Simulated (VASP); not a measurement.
Input of a VASP 6.6.1 run:

INCAR

```
SYSTEM = GaSe
PREC = Accurate
ENCUT = 500
EDIFF = 1E-7
ISMEAR = 0
SIGMA = 0.02
LREAL = .FALSE.
LASPH = .TRUE.
NELM = 120
ALGO = Normal
ISIF = 4
LWAVE = .FALSE.
LCHARG = .FALSE.
GGA = PE
IVDW = 12
IBRION = 2
NSW = 50
EDIFFG = -0.01
GGA_COMPAT = .FALSE.
NELMIN = 4
```

The input KPOINTS:

```
regular mesh
0
G
  12 12 2
  0 0 0
```

File POSCAR:

```
GaSe
1.0
    3.7312437924      0.0000000000      0.0000000000
   -1.8656218962      3.2313519120      0.0000000000
    0.0000000000      0.0000000000     15.8051563579
Ga Se
4 4
Direct
    0.3333333333      0.6666666667      0.1734890982
    0.6666666667      0.3333333333      0.6734890982
    0.3333333333      0.6666666667      0.3265109018
    0.6666666667      0.3333333333      0.8265109018
    0.3333333333      0.6666666667      0.5997009919
    0.6666666667      0.3333333333      0.0997009919
    0.3333333333      0.6666666667      0.9002990081
    0.6666666667      0.3333333333      0.4002990081
```

Potentials or basis: VASP PAW PBE potentials, release 64 (Ga_d, Se).

Command:

```sh
$ cat potpaw_PBE.64/Ga_d/POTCAR potpaw_PBE.64/Se/POTCAR > POTCAR
$ mpirun -np 1 vasp_std > vasp.out
```

Predict the dispersion energy per atom.

-0.300 eV.

Estimate the band gap on the k mesh.

0.86 eV.

Forces on the atoms (eV/Å):
```
Ga   0.000  0.000  0.007
Ga   0.000  0.000  0.007
Ga   0.000  0.000 -0.007
Ga   0.000  0.000 -0.007
Se   0.000  0.000 -0.005
Se   0.000  0.000 -0.005
Se   0.000  0.000  0.005
Se   0.000  0.000  0.005
```

A k mesh can miss the band edges.

Timing: the PBE+D3(BJ) cell relaxation behind this (8 atoms in its input) took 41 min on one MPI rank of AMD EPYC 9755. The host was shared with other jobs.
